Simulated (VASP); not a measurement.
A run of VASP 6.6.1 is set up as follows.

Contents of INCAR:

```
SYSTEM = Li
ALGO     = Normal         ! electronic algorithm
EDIFF    = 1E-7           ! SCF threshold, eV
EDIFFG   = -0.01          ! ionic threshold
ENCUT    = 750            ! plane-wave cutoff, eV
GGA      = PS             ! functional
GGA_COMPAT= .FALSE.      
IBRION   = 2              ! ionic algorithm
ISIF     = 3              ! what is computed and relaxed
ISMEAR   = -1             ! smearing method
LASPH    = .TRUE.         ! aspherical terms in the spheres
LCHARG   = .FALSE.        ! write CHGCAR
LREAL    = .FALSE.        ! projectors in reciprocal space
LWAVE    = .FALSE.        ! write WAVECAR
NELM     = 120            ! most SCF steps
NELMIN   = 4            
NSW      = 80             ! ionic steps
PREC     = Accurate       ! precision mode
SIGMA    = 0.05           ! smearing width, eV
```

Contents of KPOINTS:

```
k-points
0
G
  10 10 10
  0 0 0
```

The input POSCAR:

```
Li
1.0
    3.0391430000      0.0000000000      0.0000000000
   -1.0130476349      2.8653315103      0.0000000000
   -1.0130476349     -1.4326656878      2.4814499170
Li
1
Direct
    0.0000000000      0.0000000000      0.0000000000
```

Potentials or basis: VASP PAW PBE potentials, release 64 (Li_sv).

Command:

```sh
$ cat potpaw_PBE.64/Li_sv/POTCAR > POTCAR
$ mpirun -np 1 vasp_std > vasp.out
```

Q: Predict the relaxed volume.

A: 20.16 Å³/atom.

Q: Predict the band gap on the k mesh.

A: Zero (an odd number of electrons rules out a gap without spin polarisation).

The path:
```
step  energy change (eV)  largest force (eV/Å)  pressure (GPa)  volume (Å³)
   1              0.0000                0.0000           -0.88        21.61
   2             -0.0018                0.0000           -0.67        21.24
   3             -0.0041                0.0000            0.01        20.16
```

Caveat: the PAW data sets were made with another functional, which shifts forces and pressure a little.

The PBEsol cell relaxation behind this needed 14 s (wall time) on one MPI rank of Intel Xeon (Emerald Rapids). The host was shared with other jobs.
